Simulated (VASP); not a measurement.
# SiW3 (Im-3m) in VASP: further runs

SiW3 is run at these levels: PBEsol; tasks: single point.

Program: VASP 6.6.1. These are calculated values, not measurements. Logs are shortened: lines on timing, memory, paths and dates and some standing lists are left out, and cuts for length are marked.

## (1) The cell of the first run

Symmetry: Im-3m, No. 229, cubic system. The conventional cell has a = 5.212 Å, b = 5.212 Å, c = 5.212 Å, α = 90.00°, β = 90.00°, γ = 90.00°. Si (site symmetry m-3m) has 6 W at 2.61 Å within 3.4 Å. Within 3.4 Å of W (site symmetry 4/mmm) lie 2 Si at 2.61 Å and 4 W at 2.61 Å.

## (2) Single point, PBEsol

INCAR

```
SYSTEM = SiW3
  PREC = Accurate
  ENCUT = 500
  EDIFF = 1E-6
  ISMEAR = 1
  SIGMA = 0.1
  LREAL = .False.
  LASPH = .True.
  NELM = 120
  ALGO = Normal
  ISIF = 2
  LWAVE = .False.
  LCHARG = .True.
  GGA = PS
  LELF = .True.
  LVHAR = .True.
  NBANDS = 31
  GGA_COMPAT = .False.
```

KPOINTS

```
regular mesh
0
Gamma
  6 6 6
  0 0 0
```

POSCAR

```
SiW3
1.0
   -2.6061700000      2.6061700000      2.6061700000
    2.6061700000     -2.6061700000      2.6061700000
    2.6061700000      2.6061700000     -2.6061700000
Si W
1 3
Direct
    0.0000000000      0.0000000000      0.0000000000
    0.5000000000      0.5000000000      0.0000000000
    0.5000000000      0.0000000000      0.5000000000
    0.0000000000      0.5000000000      0.5000000000
```

Potentials or basis: VASP PAW PBE potentials, release 64 (Si, W_sv).

Started as:

```console
cat potpaw_PBE.64/Si/POTCAR potpaw_PBE.64/W_sv/POTCAR > POTCAR
mpirun -np 1 vasp_std > vasp.out
```

OUTCAR:

```text
SYSTEM = SiW3
   PREC = Accurate
   ENCUT = 500
   EDIFF = 1E-6
   ISMEAR = 1
   LREAL = .False.
   LASPH = .True.
   NELM = 120
   ISIF = 2
   GGA = PS

 ion  position               nearest neighbor table
   1  0.000  0.000  0.000-   2 2.61   3 2.61   4 2.61   4 2.61   3 2.61   2 2.61
   2  0.500  0.500  0.000-   1 2.61   3 2.61   4 2.61   3 2.61   4 2.61   1 2.61
   3  0.500  0.000  0.500-   1 2.61   2 2.61   4 2.61   2 2.61   1 2.61   4 2.61
   4  0.000  0.500  0.500-   1 2.61   2 2.61   3 2.61   1 2.61   2 2.61   3 2.61

  LATTYP: Found a body centered cubic cell.
 ALAT       =     5.2123400000

  Lattice vectors:

 A1 = (  -2.6061700000,   2.6061700000,   2.6061700000)
 A2 = (   2.6061700000,  -2.6061700000,   2.6061700000)
 A3 = (   2.6061700000,   2.6061700000,  -2.6061700000)

Analysis of symmetry for initial positions (statically):
=====================================================================
 Subroutine PRICEL returns:
 Original cell was already a primitive cell.

 Routine SETGRP: Setting up the symmetry group for a
 body centered cubic supercell.

 Subroutine GETGRP returns: Found 48 space group operations
 (whereof 48 operations were pure point group operations)
 out of a pool of 48 trial point group operations.

The static configuration has the point symmetry O_h .

Analysis of symmetry for dynamics (positions and initial velocities):
=====================================================================
 Subroutine PRICEL returns:
 Original cell was already a primitive cell.

 Routine SETGRP: Setting up the symmetry group for a
 body centered cubic supercell.

 Subroutine GETGRP returns: Found 48 space group operations
 (whereof 48 operations were pure point group operations)
 out of a pool of 48 trial point group operations.

The dynamic configuration has the point symmetry O_h .

 Subroutine INISYM returns: Found 48 space group operations
 (whereof 48 operations are pure point group operations),
 and found     1 'primitive' translations

----------------------------------------------------------------------------------------

                                     Primitive cell

  volume of cell :      70.8057

  direct lattice vectors                    reciprocal lattice vectors
    -2.606170000  2.606170000  2.606170000     0.000000000  0.191852412  0.191852412
     2.606170000 -2.606170000  2.606170000     0.191852412  0.000000000  0.191852412
     2.606170000  2.606170000 -2.606170000     0.191852412  0.191852412  0.000000000

  length of vectors
     4.514018853  4.514018853  4.514018853     0.271320283  0.271320283  0.271320283

  position of ions in fractional coordinates (direct lattice)
     0.000000000  0.000000000  0.000000000
     0.500000000  0.500000000  0.000000000
     0.500000000  0.000000000  0.500000000
     0.000000000  0.500000000  0.500000000

  ion indices of the primitive-cell ions
   primitive index   ion index
                 1           1
                 2           2
                 3           3
                 4           4

----------------------------------------------------------------------------------------

 KPOINTS: regular mesh

Automatic generation of k-mesh.
 Grid dimensions read from file:
 generate k-points for:    6    6    6

 Generating k-lattice:

  Cartesian coordinates                     Fractional coordinates (reciprocal lattice)
     0.000000000  0.031975402  0.031975402     0.166666667  0.000000000  0.000000000
     0.031975402  0.000000000  0.031975402     0.000000000  0.166666667  0.000000000
     0.031975402  0.031975402  0.000000000     0.000000000  0.000000000  0.166666667

  Length of vectors
     0.045220047  0.045220047  0.045220047

  Shift w.r.t. Gamma in fractional coordinates (k-lattice)
     0.000000000  0.000000000  0.000000000

 Subroutine IBZKPT returns following result:
 ===========================================

 Found     16 irreducible k-points:

 Following reciprocal coordinates:
            Coordinates               Weight
  0.000000  0.000000  0.000000      1.000000
  0.166667  0.000000  0.000000     12.000000
  0.333333  0.000000  0.000000     12.000000
  0.500000  0.000000  0.000000      6.000000
  0.166667  0.166667  0.000000     24.000000
  0.333333  0.166667  0.000000     48.000000
[... 8 lines left out ...]
  0.500000  0.500000  0.333333     12.000000
  0.500000  0.500000  0.500000      1.000000
   k-points           NKPTS =     16   k-points in BZ     NKDIM =     16   number of bands    NBANDS=     31
   number of dos      NEDOS =    301   number of ions     NIONS =      4
   total plane-waves  NPLWV =  46656
   dimension x,y,z NGX =    36 NGY =   36 NGZ =   36
   dimension x,y,z NGXF=    72 NGYF=   72 NGZF=   72
   ions per type =               1   3
   NGX,Y,Z   is equivalent  to a cutoff of  13.26, 13.26, 13.26 a.u.
   NGXF,Y,Z  is equivalent  to a cutoff of  26.52, 26.52, 26.52 a.u.
 SYSTEM =  SiW3
   PREC   = accura    normal or accurate (medium, high low for compatibility)
   ISTART =      0    job   : 0-new  1-cont  2-samecut
   ICHARG =      2    charge: 1-file 2-atom 10-const
   ISPIN  =      1    spin polarized calculation?
   LNONCOLLINEAR =      F non collinear calculations
   LSORBIT =      F    spin-orbit coupling
   LASPH  =      T    aspherical Exc in radial PAW
   ENCUT  =  500.0 eV  36.75 Ry    6.06 a.u.   8.23  8.23  8.23*2*pi/ulx,y,z
   NELM   =    120;   NELMIN=  2; NELMDL= -5     # of ELM steps
   EDIFF  = 0.1E-05   stopping-criterion for ELM
   LREAL  =      F    real-space projection
   EDIFFG = 0.1E-04   stopping-criterion for IOM
   NSW    =      0    number of steps for IOM
   IBRION =     -1    ionic relax: 0-MD 1-quasi-New 2-CG
   NFREE  =      0    steps in history (QN), initial steepest desc. (CG)
   ISIF   =      2    stress and relaxation
   ISYM   =      2    0-nonsym 1-usesym 2-fastsym
   POTIM  = 0.5000    time-step for ionic-motion
   TEBEG  =    0.0;   TEEND  =   0.0 temperature during run
   PSTRESS=    0.0 pullay stress
   NELECT =      46.0000    total number of electrons
   NUPDOWN=      -1.0000    fix difference up-down
   EMIN   =  10.00;   EMAX   =-10.00  energy-range for DOS
   EFERMI =   0.00;   METHOD = LEGACY
   ISMEAR =     1;   SIGMA  =   0.10  broadening in eV -4-tet -1-fermi 0-gaus
   EFERMI_NEDOS =   21; number of points for ismear=-14 and -15
   IALGO  =     38    algorithm
   IMIX   =      4    mixing-type and parameters
     AMIX     =   0.40;   BMIX     =  1.00
     AMIX_MAG =   1.60;   BMIX_MAG =  1.00
  volume/ion in A,a.u.               =      17.70       119.46
  Fermi-wavevector in a.u.,A,eV,Ry     =   1.417875  2.679396 27.352749  2.010370
  Thomas-Fermi vector in A             =   2.539060
   LORBIT       =      0    0 simple, 1 ext, 2 COOP (PROOUT), +10 PAW based schemes
   GGA     = PS    functional components
   LHFCALC =     F    Hartree Fock is set to
   AEXX    =    0.0000 exact exchange contribution
   IVDW    =     0    specifies the selected vdW correction
   LEPSILON=     F    determine dielectric tensor
   LRPA    =     F    only Hartree local field effects (RPA)
 non-spin polarized calculation
 Methfessel and Paxton  Order N= 1 SIGMA  =   0.10
  energy-cutoff  :      500.00
  volume of cell :       70.81
 maximum number of plane-waves:      1865
 NGX is ok and might be reduce to    36

 number of electron      46.0000005 magnetization

 Free energy of the ion-electron system (eV)
  ---------------------------------------------------
  ext. energy  EPLUGINS =         0.00000000
  ---------------------------------------------------
  free energy    TOTEN  =       -41.63944532 eV

  energy without entropy =      -41.64021288  energy(sigma->0) =      -41.63970117

 E-fermi :   8.8781     XC(G=0): -12.3670

 val. band max:        8.8171314829   @ k =   0.5000   0.5000   0.1667
 cond. band min:       8.8808707366   @ k =  -0.3333   0.3333   0.3333
 fundamental gap:      0.0637392537
 Fermi energy:         8.8780611208

 k-point     1 :       0.0000    0.0000    0.0000
  band No.  band energies     occupation
      1     -65.0525      2.00000
      2     -64.8899      2.00000
      3     -64.8899      2.00000
      4     -29.7927      2.00000
      5     -29.7927      2.00000
      6     -29.7927      2.00000
[... 23 lines left out ...]
     30      12.6699      0.00000
     31      14.3069      0.00000

 k-point     2 :       0.1667    0.0000    0.0000
  band No.  band energies     occupation
      1     -65.0428      2.00000
      2     -64.8994      2.00000
      3     -64.8900      2.00000
      4     -29.7940      2.00000
      5     -29.7125      2.00000
      6     -29.7081      2.00000
[... 23 lines left out ...]
     30      12.3278      0.00000
     31      13.2773      0.00000

 k-point     3 :       0.3333    0.0000    0.0000
  band No.  band energies     occupation
      1     -65.0178      2.00000
      2     -64.9243      2.00000
      3     -64.8905      2.00000
      4     -29.7966      2.00000
      5     -29.4928      2.00000
      6     -29.4776      2.00000
[... 23 lines left out ...]
     30      12.0670      0.00000
     31      12.1885      0.00000

 k-point     4 :       0.5000    0.0000    0.0000
  band No.  band energies     occupation
      1     -64.9976      2.00000
      2     -64.9443      2.00000
      3     -64.8907      2.00000
      4     -29.7979      2.00000
      5     -29.3521      2.00000
      6     -29.3010      2.00000
[... 23 lines left out ...]
     30      12.2412      0.00000
     31      12.2439      0.00000

 k-point     5 :       0.1667    0.1667    0.0000
  band No.  band energies     occupation
      1     -65.0251      2.00000
      2     -64.9169      2.00000
      3     -64.8904      2.00000
      4     -29.7157      2.00000
      5     -29.7117      2.00000
      6     -29.4789      2.00000
[... 23 lines left out ...]
     30      12.0532      0.00000
     31      13.2144      0.00000
[... 270 lines left out ...]
     30      12.1390      0.00000
     31      13.5085      0.00000

 k-point    14 :      -0.3333    0.3333    0.3333
  band No.  band energies     occupation
      1     -65.0072      2.00000
      2     -64.9701      2.00000
      3     -64.8549      2.00000
      4     -29.8186      2.00000
      5     -29.8186      2.00000
      6     -29.5444      2.00000
[... 23 lines left out ...]
     30      12.4946      0.00000
     31      12.9997      0.00000

 k-point    15 :       0.5000    0.5000    0.3333
  band No.  band energies     occupation
      1     -64.9969      2.00000
      2     -64.9873      2.00000
      3     -64.8478      2.00000
      4     -29.8255      2.00000
      5     -29.7519      2.00000
      6     -29.7475      2.00000
[... 23 lines left out ...]
     30      12.3019      0.00000
     31      14.2401      0.00000

 k-point    16 :       0.5000    0.5000    0.5000
  band No.  band energies     occupation
      1     -64.9967      2.00000
      2     -64.9967      2.00000
      3     -64.8385      2.00000
      4     -29.8342      2.00000
      5     -29.8342      2.00000
      6     -29.8342      2.00000
[... 23 lines left out ...]
     30      12.4647      0.00000
     31      14.7860      0.00000

------------------------ aborting loop because EDIFF is reached ----------------------------------------

  FORCE on cell =-STRESS in cart. coord.  units (eV):
  Direction    XX          YY          ZZ          XY          YZ          ZX
  --------------------------------------------------------------------------------------
  -------------------------------------------------------------------------------------
  Total       -2.3194548     -2.3194548     -2.3194548      0.0000000      0.0000000     -0.0000000
  in kB      -52.4841640    -52.4841640    -52.4841640      0.0000000      0.0000000     -0.0000000
  external PRESSURE =     -52.4841640 kB  Pullay stress =       0.0000000 kB

 VOLUME and BASIS-vectors are now :
 -----------------------------------------------------------------------------
  energy-cutoff  :      500.00
  volume of cell :       70.81
      direct lattice vectors                 reciprocal lattice vectors
    -2.606170000  2.606170000  2.606170000     0.000000000  0.191852412  0.191852412
     2.606170000 -2.606170000  2.606170000     0.191852412  0.000000000  0.191852412
     2.606170000  2.606170000 -2.606170000     0.191852412  0.191852412  0.000000000

 POSITION                                       TOTAL-FORCE (eV/Angst)
 -----------------------------------------------------------------------------------
      0.00000      0.00000      0.00000        -0.000000      0.000000     -0.000000
      0.00000      0.00000      2.60617         0.000000      0.000000     -0.000000
      0.00000      2.60617      0.00000         0.000000     -0.000000      0.000000
      2.60617      0.00000      0.00000        -0.000000      0.000000     -0.000000
 -----------------------------------------------------------------------------------
    total drift:                                0.000000      0.000000     -0.000000

  FREE ENERGIE OF THE ION-ELECTRON SYSTEM (eV)
  ---------------------------------------------------
  free  energy   TOTEN  =       -41.6394453238 eV

  energy  without entropy=      -41.6402128752  energy(sigma->0) =      -41.63970117
```

It took 40 s on 1 thread of Intel Xeon (Emerald Rapids), shared host; peak memory 0.21 GiB.

What came out:

```
Free energy            : -41.6394 eV
Pressure               : -5.2 GPa
Band gap on the k mesh : zero (bands 23 and 24 overlap by 1.48 eV)
```

Caveat: the cell stands under tension; the PAW data sets were made with another functional, which shifts forces and pressure a little; spin-orbit coupling is left out, which moves the levels of the heavy elements.

## (3) Single point, PBEsol, non-collinear spin, zero start, spin-orbit coupling

INCAR

```
SYSTEM = SiW3
PREC = Accurate
ENCUT = 500
EDIFF = 1E-6
ISMEAR = 1
SIGMA = 0.1
LREAL = .FALSE.
LASPH = .TRUE.
NELM = 200
ALGO = Normal
ISIF = 2
LWAVE = .FALSE.
LCHARG = .FALSE.
MAGMOM = 0 0 0 0 0 0 0 0 0 0 0 0
LORBIT = 11
LSORBIT = .TRUE.
GGA_COMPAT = .FALSE.
LORBMOM = .TRUE.
LMAXMIX = 4
GGA = PS
NBANDS = 60
```

KPOINTS

```
Automatic mesh
0
G
  6 6 6
  0 0 0
```

POSCAR is that of step 2.

Potentials or basis: VASP PAW PBE potentials, release 64 (Si, W_sv).

Started as:

```console
cat potpaw_PBE.64/Si/POTCAR potpaw_PBE.64/W_sv/POTCAR > POTCAR
mpirun -np 1 vasp_ncl > vasp.out
```

Wall time 2.8 min (1 thread of Intel Xeon (Emerald Rapids), shared host); peak memory 0.43 GiB.

The run converged. Its results:

| Quantity | Value |
| --- | --- |
| Free energy | -44.2069 eV |
| Pressure | -5.0 GPa |
| Net moment | 0.00 μB per cell |
| Valence electrons inside the program's atomic spheres | Si 1.66; W 12.11 |

Moments on the atoms (μB; x, y, z):
```
Si  0.00 0.00 0.00
W   0.00 0.00 0.00
W   0.00 0.00 0.00
W   0.00 0.00 0.00
```

Caveat: the cell stands under tension; the PAW data sets were made with another functional, which shifts forces and pressure a little.

The gap in the log of VASP goes by the Fermi energy; the results here count the filled bands.